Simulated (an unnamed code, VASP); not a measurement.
One calculation of ZnO, two programs

Contents of INCAR:

```
SYSTEM = ZnO
PREC = Accurate ; ENCUT = 520
EDIFF = 1E-6 ; ISMEAR = 0
SIGMA = 0.01 ; LREAL = .FALSE.
LASPH = .TRUE. ; NELM = 80
ALGO = Normal ; ISIF = 2
LWAVE = .FALSE. ; LCHARG = .FALSE.
NBANDS = 26
```

File KPOINTS:

```
Automatic mesh
0
G
  8 8 4
  0 0 0
```

The input POSCAR:

```
ZnO
1.0
    3.2190173103      0.0000000000      0.0000000000
   -1.6095086551      2.7877507659      0.0000000000
    0.0000000000      0.0000000000      5.0978049033
Zn O
2 2
Direct
    0.3333333333      0.6666666667      0.4975428525
    0.6666666667      0.3333333333     -0.0024571475
    0.6666666667      0.3333333333      0.3814671475
    0.3333333333      0.6666666667      0.8814671475
```

Input for the unnamed code:

```yaml
crystal:
  lattice:
    - [3.21901731027, 0.0, 0.0]
    - [-1.60950865514, 2.78775076591, 0.0]
    - [0.0, 0.0, 5.09780490332]
  atoms:
    - { symbol: Zn, position: [0.333333333333, 0.666666666667, 0.497542852466] }
    - { symbol: Zn, position: [0.666666666667, 0.333333333333, -0.002457147534] }
    - { symbol: O, position: [0.666666666667, 0.333333333333, 0.381467147534] }
    - { symbol: O, position: [0.333333333333, 0.666666666667, 0.881467147534] }
kpoints:
  mp_grid: { grid: [8, 8, 4] }
scf:
  occupations: { method: fixed }
  convergence: { dr2_threshold: 1.0e-10 }
hamiltonian:
  xc: lda
  pseudopotentials: { kind: all_electron, lapw: { basis_error: 0.0005 } }
output:
  forces: true
  stress: true
  eigenstates:
    kpoints:
      - [0.0, 0.0, 0.0]
      - [0.0, 0.0, -0.5]
      - [-0.5, 0.0, 0.0]
      - [-0.5, 0.5, 0.0]
      - [0.0, -0.5, 0.0]
      - [-0.5, 0.0, -0.5]
      - [-0.5, 0.5, -0.5]
      - [0.0, -0.5, -0.5]
  eigenvalues: true
```

Change from the starting cell: film at in-plane strain +0.01.

Alike in both runs: task single point; functional LDA; k mesh 8 × 8 × 4; no spin polarisation.

```csv
,VASP,unnamed code
version,VASP 6.6.1,unnamed code
potentials or method,"VASP PAW LDA potentials, release 64 (Zn, O), cutoff 520 eV","all-electron LAPW, scalar-relativistic"
occupations,"gaussian, width 0.01 eV",fixed
```

|  | VASP | unnamed code | unnamed code less VASP |
| --- | --- | --- | --- |
| gap on the k mesh at the Fermi level (eV) | 0.82 | 0.82 | +0.005 |
| pressure (GPa) | -0.4 | -1.5 | -1.03 |
| traceless stress, the component that is largest in VASP (GPa) | 1.52 | 1.51 | -0.002 |

LDA's correlation is that of Perdew and Zunger in VASP and of Perdew and Wang (1992) in the unnamed code. The unnamed code ran all-electron here, and VASP with PAW potentials.

Cost of the runs:

- unnamed code: 45 s of wall time on 1 thread of an Intel Xeon Platinum 8488C (Sapphire Rapids), started by `dft run input.yaml --threads 1 --pin off --max-ram 3072MiB --backend cpu --events-out ev --progress --plain --runs-dir out`.

Each run was timed once on a shared host, so it is rough. A run may also have computed things that aren't shown. The unnamed code was a development build.
